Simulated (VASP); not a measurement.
A run of VASP 6.6.1 is set up as follows.

Contents of INCAR:

```
SYSTEM = Mo3Ru
  PREC = Accurate
  ENCUT = 500
  EDIFF = 1E-6
  ISMEAR = 0
  SIGMA = 0.1
  LREAL = .False.
  LASPH = .True.
  NELM = 200
  ALGO = Normal
  ISIF = 2
  LWAVE = .False.
  LCHARG = .False.
  ISPIN = 2
  MAGMOM = 1 1 1 1
  LORBIT = 11
  LMAXMIX = 4
  GGA = PE
  NBANDS = 40
  GGA_COMPAT = .False.
```

KPOINTS

```
Automatic mesh
0
Gamma
  6 6 2
  0 0 0
```

Contents of POSCAR:

```
Mo3Ru
1.0
    2.7665138818      0.0000000000      0.0000000000
   -1.3832569409      2.3958713016      0.0000000000
    0.0000000000      0.0000000000      9.3181153393
Mo Ru
3 1
Direct
    0.3333333333      0.6666666667      0.7376231677
    0.3333333333      0.6666666667      0.2623768323
    0.6666666667      0.3333333333      0.0000000000
    0.6666666667      0.3333333333      0.5000000000
```

Potentials or basis: VASP PAW PBE potentials, release 64 (Mo_sv, Ru_pv).

The run is started by

```console
$ cat potpaw_PBE.64/Mo_sv/POTCAR potpaw_PBE.64/Ru_pv/POTCAR > POTCAR
$ mpirun -np 1 vasp_std > vasp.out
```

(1) Estimate the pressure.

(2) What does it give for the net moment?

(3) What does it give for the band gap on the k mesh?

Results:

(1) 0.3 GPa.

(2) 0.00 μB per cell.

(3) zero (filled and empty bands overlap).

Caveat: the k points lie up to 0.44 Å⁻¹ apart, too coarse for converged energies and pressures of a metal.

Time and hardware: the PBE single point behind this (4 atoms in its input) took 2 min of wall time on one MPI rank of Intel Xeon 8481C. The host was shared with other jobs, which can slow a run.
